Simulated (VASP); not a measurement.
# Ru (Fd-3m) in VASP: single point with PBEsol

Aim: the single point of Ru with PBEsol.

All numbers are computed with VASP 6.6.1; they aren't measurements. Logs are shortened: lines on timing, memory, paths and dates and some standing lists are left out, and cuts for length are marked.

### 1 The cell of the first run

The structure is cubic, space group Fd-3m (No. 227). Conventional cell: a = 5.391 Å, b = 5.391 Å, c = 5.391 Å, α = 90.00°, β = 90.00°, γ = 90.00°. Ru (site symmetry -43m) has 4 Ru at 2.33 Å within 3.1 Å.

### 2 Single point, PBEsol

Contents of INCAR:

```
SYSTEM = Ru
PREC = Accurate ; ENCUT = 520
EDIFF = 1E-6 ; ISMEAR = 0
SIGMA = 0.1 ; LREAL = .FALSE.
LASPH = .TRUE. ; NELM = 100
ALGO = Fast ; ISIF = 2
LWAVE = .FALSE. ; LCHARG = .FALSE.
GGA = PS ; NBANDS = 21
```

Contents of KPOINTS:

```
regular mesh
0
G
  14 14 14
  0 0 0
```

Contents of POSCAR:

```
Ru
1.0
    0.0000000000      2.6956786170      2.6956786170
    2.6956786170      0.0000000000      2.6956786170
    2.6956786170      2.6956786170      0.0000000000
Ru
2
Direct
    0.0000000000      0.0000000000      0.0000000000
    0.2500000000      0.2500000000      0.2500000000
```

Potentials or basis: VASP PAW PBE potentials, release 64 (Ru_pv).

The run is started by

```console
$ cat potpaw_PBE.64/Ru_pv/POTCAR > POTCAR
$ mpirun -np 1 vasp_std > vasp.out
```

OUTCAR:

```text
SYSTEM = Ru
   PREC = Accurate
   ENCUT = 520
   EDIFF = 1E-6
   ISMEAR = 0
   LREAL = .FALSE.
   LASPH = .TRUE.
   NELM = 100
   ISIF = 2
   GGA = PS

 ion  position               nearest neighbor table
   1  0.000  0.000  0.000-   2 2.33   2 2.33   2 2.33   2 2.33
   2  0.250  0.250  0.250-   1 2.33   1 2.33   1 2.33   1 2.33

  LATTYP: Found a face centered cubic cell.
 ALAT       =     5.3913572340

  Lattice vectors:

 A1 = (   0.0000000000,   2.6956786170,   2.6956786170)
 A2 = (   2.6956786170,   0.0000000000,   2.6956786170)
 A3 = (   2.6956786170,   2.6956786170,   0.0000000000)

Analysis of symmetry for initial positions (statically):
=====================================================================
 Subroutine PRICEL returns:
 Original cell was already a primitive cell.

 Routine SETGRP: Setting up the symmetry group for a
 face centered cubic supercell.

 Subroutine GETGRP returns: Found 48 space group operations
 (whereof 24 operations were pure point group operations)
 out of a pool of 48 trial point group operations.

The static configuration has the point symmetry T_d .
 The point group associated with its full space group is O_h .

Analysis of symmetry for dynamics (positions and initial velocities):
=====================================================================
 Subroutine PRICEL returns:
 Original cell was already a primitive cell.

 Routine SETGRP: Setting up the symmetry group for a
 face centered cubic supercell.

 Subroutine GETGRP returns: Found 48 space group operations
 (whereof 24 operations were pure point group operations)
 out of a pool of 48 trial point group operations.

The dynamic configuration has the point symmetry T_d .
 The point group associated with its full space group is O_h .

 Subroutine INISYM returns: Found 48 space group operations
 (whereof 24 operations are pure point group operations),
 and found     1 'primitive' translations

----------------------------------------------------------------------------------------

                                     Primitive cell

  volume of cell :      39.1773

  direct lattice vectors                    reciprocal lattice vectors
     0.000000000  2.695678617  2.695678617    -0.185482051  0.185482051  0.185482051
     2.695678617  0.000000000  2.695678617     0.185482051 -0.185482051  0.185482051
     2.695678617  2.695678617  0.000000000     0.185482051  0.185482051 -0.185482051

  length of vectors
     3.812265260  3.812265260  3.812265260     0.321264337  0.321264337  0.321264337

  position of ions in fractional coordinates (direct lattice)
     0.000000000  0.000000000  0.000000000
     0.250000000  0.250000000  0.250000000

  ion indices of the primitive-cell ions
   primitive index   ion index
                 1           1
                 2           2

----------------------------------------------------------------------------------------

 KPOINTS: regular mesh

Automatic generation of k-mesh.
 Grid dimensions read from file:
 generate k-points for:   14   14   14

 Generating k-lattice:

  Cartesian coordinates                     Fractional coordinates (reciprocal lattice)
    -0.013248718  0.013248718  0.013248718     0.071428571  0.000000000  0.000000000
     0.013248718 -0.013248718  0.013248718     0.000000000  0.071428571  0.000000000
     0.013248718  0.013248718 -0.013248718     0.000000000  0.000000000  0.071428571

  Length of vectors
     0.022947453  0.022947453  0.022947453

  Shift w.r.t. Gamma in fractional coordinates (k-lattice)
     0.000000000  0.000000000  0.000000000

 Subroutine IBZKPT returns following result:
 ===========================================

 Found    104 irreducible k-points:

 Following reciprocal coordinates:
            Coordinates               Weight
  0.000000  0.000000  0.000000      1.000000
  0.071429  0.000000  0.000000      8.000000
  0.142857  0.000000  0.000000      8.000000
  0.214286  0.000000  0.000000      8.000000
  0.285714  0.000000  0.000000      8.000000
  0.357143  0.000000  0.000000      8.000000
[... 16 lines left out ...]
  0.214286  0.142857  0.000000     24.000000
  0.285714  0.142857  0.000000     24.000000
 [... further k-points ...]
   k-points           NKPTS =    104   k-points in BZ     NKDIM =    104   number of bands    NBANDS=     21
   number of dos      NEDOS =    301   number of ions     NIONS =      2
   total plane-waves  NPLWV =  21952
   dimension x,y,z NGX =    28 NGY =   28 NGZ =   28
   dimension x,y,z NGXF=    56 NGYF=   56 NGZF=   56
   ions per type =               2
   NGX,Y,Z   is equivalent  to a cutoff of  12.21, 12.21, 12.21 a.u.
   NGXF,Y,Z  is equivalent  to a cutoff of  24.42, 24.42, 24.42 a.u.
 SYSTEM =  Ru
   PREC   = accura    normal or accurate (medium, high low for compatibility)
   ISTART =      0    job   : 0-new  1-cont  2-samecut
   ICHARG =      2    charge: 1-file 2-atom 10-const
   ISPIN  =      1    spin polarized calculation?
   LNONCOLLINEAR =      F non collinear calculations
   LSORBIT =      F    spin-orbit coupling
   LASPH  =      T    aspherical Exc in radial PAW
   ENCUT  =  520.0 eV  38.22 Ry    6.18 a.u.   7.09  7.09  7.09*2*pi/ulx,y,z
   NELM   =    100;   NELMIN=  2; NELMDL= -5     # of ELM steps
   EDIFF  = 0.1E-05   stopping-criterion for ELM
   LREAL  =      F    real-space projection
   EDIFFG = 0.1E-04   stopping-criterion for IOM
   NSW    =      0    number of steps for IOM
   IBRION =     -1    ionic relax: 0-MD 1-quasi-New 2-CG
   NFREE  =      0    steps in history (QN), initial steepest desc. (CG)
   ISIF   =      2    stress and relaxation
   ISYM   =      2    0-nonsym 1-usesym 2-fastsym
   POTIM  = 0.5000    time-step for ionic-motion
   TEBEG  =    0.0;   TEEND  =   0.0 temperature during run
   PSTRESS=    0.0 pullay stress
   NELECT =      28.0000    total number of electrons
   NUPDOWN=      -1.0000    fix difference up-down
   EMIN   =  10.00;   EMAX   =-10.00  energy-range for DOS
   EFERMI =   0.00;   METHOD = LEGACY
   ISMEAR =     0;   SIGMA  =   0.10  broadening in eV -4-tet -1-fermi 0-gaus
   EFERMI_NEDOS =   21; number of points for ismear=-14 and -15
   IALGO  =     68    algorithm
   IMIX   =      4    mixing-type and parameters
     AMIX     =   0.40;   BMIX     =  1.00
     AMIX_MAG =   1.60;   BMIX_MAG =  1.00
  volume/ion in A,a.u.               =      19.59       132.19
  Fermi-wavevector in a.u.,A,eV,Ry     =   1.463691  2.765975 29.149003  2.142391
  Thomas-Fermi vector in A             =   2.579756
   LORBIT       =      0    0 simple, 1 ext, 2 COOP (PROOUT), +10 PAW based schemes
   GGA     = PS    functional components
   LHFCALC =     F    Hartree Fock is set to
   AEXX    =    0.0000 exact exchange contribution
   IVDW    =     0    specifies the selected vdW correction
   LEPSILON=     F    determine dielectric tensor
   LRPA    =     F    only Hartree local field effects (RPA)
 non-spin polarized calculation
 RMM-DIIS sequential band-by-band and
 Gauss-broadening in eV      SIGMA  =   0.10
  energy-cutoff  :      520.00
  volume of cell :       39.18
 maximum number of plane-waves:      1067
   NGX = 15   NGY = 15   NGZ = 15

 number of electron      27.9999988 magnetization

 Free energy of the ion-electron system (eV)
  ---------------------------------------------------
  ext. energy  EPLUGINS =         0.00000000
  ---------------------------------------------------
  free energy    TOTEN  =       -17.59388541 eV

  energy without entropy =      -17.58550946  energy(sigma->0) =      -17.58969743

 E-fermi :   7.2879     XC(G=0): -11.7144

 val. band max:        7.2780361210   @ k =  -0.4286   0.0714   0.0000
 cond. band min:       7.3008059556   @ k =   0.2857   0.1429   0.0000
 fundamental gap:      0.0227698345
 Fermi energy:         7.2878660383

 k-point     1 :       0.0000    0.0000    0.0000
  band No.  band energies     occupation
      1     -35.8808      2.00000
      2     -35.8808      2.00000
      3     -35.8808      2.00000
      4     -34.9156      2.00000
      5     -34.9156      2.00000
      6     -34.9156      2.00000
[... 13 lines left out ...]
     20      20.4426      0.00000
     21      20.4485      0.00000

 k-point     2 :       0.0714    0.0000    0.0000
  band No.  band energies     occupation
      1     -35.8867      2.00000
      2     -35.8867      2.00000
      3     -35.8799      2.00000
      4     -34.9170      2.00000
      5     -34.9095      2.00000
      6     -34.9094      2.00000
[... 13 lines left out ...]
     20      20.3658      0.00000
     21      20.3774      0.00000

 k-point     3 :       0.1429    0.0000    0.0000
  band No.  band energies     occupation
      1     -35.9027      2.00000
      2     -35.9027      2.00000
      3     -35.8774      2.00000
      4     -34.9207      2.00000
      5     -34.8924      2.00000
      6     -34.8924      2.00000
[... 13 lines left out ...]
     20      20.0744      0.00000
     21      20.0944      0.00000

 k-point     4 :       0.2143    0.0000    0.0000
  band No.  band energies     occupation
      1     -35.9250      2.00000
      2     -35.9250      2.00000
      3     -35.8742      2.00000
      4     -34.9258      2.00000
      5     -34.8688      2.00000
      6     -34.8688      2.00000
[... 13 lines left out ...]
     20      19.5618      0.00000
     21      19.5681      0.00000

 k-point     5 :       0.2857    0.0000    0.0000
  band No.  band energies     occupation
      1     -35.9486      2.00000
      2     -35.9486      2.00000
      3     -35.8709      2.00000
      4     -34.9309      2.00000
      5     -34.8436      2.00000
      6     -34.8436      2.00000
[... 13 lines left out ...]
     20      18.9697      0.00000
     21      18.9698      0.00000

 k-point     6 :       0.3571    0.0000    0.0000
  band No.  band energies     occupation
      1     -35.9689      2.00000
      2     -35.9689      2.00000
      3     -35.8682      2.00000
      4     -34.9352      2.00000
      5     -34.8219      2.00000
      6     -34.8219      2.00000
[... 13 lines left out ...]
     20      18.4577      0.00000
     21      18.4577      0.00000

 k-point     7 :       0.4286    0.0000    0.0000
  band No.  band energies     occupation
      1     -35.9826      2.00000
      2     -35.9826      2.00000
      3     -35.8666      2.00000
      4     -34.9379      2.00000
      5     -34.8073      2.00000
      6     -34.8073      2.00000
[... 13 lines left out ...]
     20      18.1200      0.00000
     21      18.1200      0.00000
[... 291 lines left out ...]
      1     -35.9328      2.00000
      2     -35.9065      2.00000
      3     -35.8627      2.00000
      4     -34.9362      2.00000
      5     -34.8883      2.00000
      6     -34.8615      2.00000
[... 13 lines left out ...]
     20      18.3133      0.00000
     21      19.3837      0.00000

 k-point    21 :      -0.0714    0.0714    0.0000
  band No.  band energies     occupation
      1     -35.9062      2.00000
      2     -35.8913      2.00000
      3     -35.8723      2.00000
      4     -34.9255      2.00000
      5     -34.9044      2.00000
      6     -34.8891      2.00000
[... 13 lines left out ...]
     20      20.3476      0.00000
     21      20.6123      0.00000

 k-point    22 :       0.1429    0.1429    0.0000
  band No.  band energies     occupation
      1     -35.9280      2.00000
      2     -35.9280      2.00000
      3     -35.8343      2.00000
      4     -34.9662      2.00000
      5     -34.8658      2.00000
      6     -34.8658      2.00000
[... 13 lines left out ...]
     20      18.5010      0.00000
     21      18.5707      0.00000

 k-point    23 :       0.2143    0.1429    0.0000
  band No.  band energies     occupation
      1     -35.9512      2.00000
      2     -35.9509      2.00000
      3     -35.8129      2.00000
      4     -34.9892      2.00000
      5     -34.8416      2.00000
      6     -34.8415      2.00000
[... 13 lines left out ...]
     20      18.1804      0.00000
     21      19.8022      0.00000

 k-point    24 :       0.2857    0.1429    0.0000
  band No.  band energies     occupation
      1     -35.9783      2.00000
      2     -35.9743      2.00000
      3     -35.7935      2.00000
      4     -35.0095      2.00000
      5     -34.8165      2.00000
      6     -34.8141      2.00000
[... 13 lines left out ...]
     20      17.8141      0.00000
     21      19.0449      0.00000

 [... further k-points ...]

------------------------ aborting loop because EDIFF is reached ----------------------------------------

  FORCE on cell =-STRESS in cart. coord.  units (eV):
  Direction    XX          YY          ZZ          XY          YZ          ZX
  --------------------------------------------------------------------------------------
  -------------------------------------------------------------------------------------
  Total        0.0433179      0.0433179      0.0433179     -0.0000000      0.0000000      0.0000000
  in kB        1.7715086      1.7715086      1.7715086     -0.0000000      0.0000000      0.0000000
  external PRESSURE =       1.7715086 kB  Pullay stress =       0.0000000 kB

 VOLUME and BASIS-vectors are now :
 -----------------------------------------------------------------------------
  energy-cutoff  :      520.00
  volume of cell :       39.18
      direct lattice vectors                 reciprocal lattice vectors
     0.000000000  2.695678617  2.695678617    -0.185482051  0.185482051  0.185482051
     2.695678617  0.000000000  2.695678617     0.185482051 -0.185482051  0.185482051
     2.695678617  2.695678617  0.000000000     0.185482051  0.185482051 -0.185482051

 POSITION                                       TOTAL-FORCE (eV/Angst)
 -----------------------------------------------------------------------------------
      0.00000      0.00000      0.00000        -0.000000      0.000000     -0.000000
      1.34784      1.34784      1.34784         0.000000      0.000000      0.000000
 -----------------------------------------------------------------------------------
    total drift:                                0.000000      0.000000      0.000000

  FREE ENERGIE OF THE ION-ELECTRON SYSTEM (eV)
  ---------------------------------------------------
  free  energy   TOTEN  =       -17.5938854082 eV

  energy  without entropy=      -17.5855094612  energy(sigma->0) =      -17.58969743
```

Run time: 80 s. Hardware: 1 thread of AMD EPYC 7R43 (Zen 3), shared host; peak memory 0.16 GiB.

Results:

- Free energy: -17.5939 eV
- Pressure: 0.2 GPa
- Band gap on the k mesh: zero (band 14 reaches 7.73 eV, above the bottom of band 15 at 6.77 eV)

Levels at points of the mesh, in eV from the Fermi level:
```csv
k point,band 10,band 11,band 12,band 13,band 14,band 15,band 16,band 17,band 18,band 19
"(0.00, 0.00, 0.00)",-3.29,-3.29,-3.29,-0.47,-0.47,-0.47,1.99,1.99,12.62,13.07
"(0.50, 0.00, 0.00)",-3.56,-3.56,-3.30,-0.44,0.27,0.27,1.50,1.50,3.18,10.45
"(0.50, 0.50, 0.00)",-3.54,-1.40,-1.40,-1.30,-1.30,1.80,1.80,3.47,3.47,5.27
```

Caveat: the PAW data sets were made with another functional, which shifts forces and pressure a little.
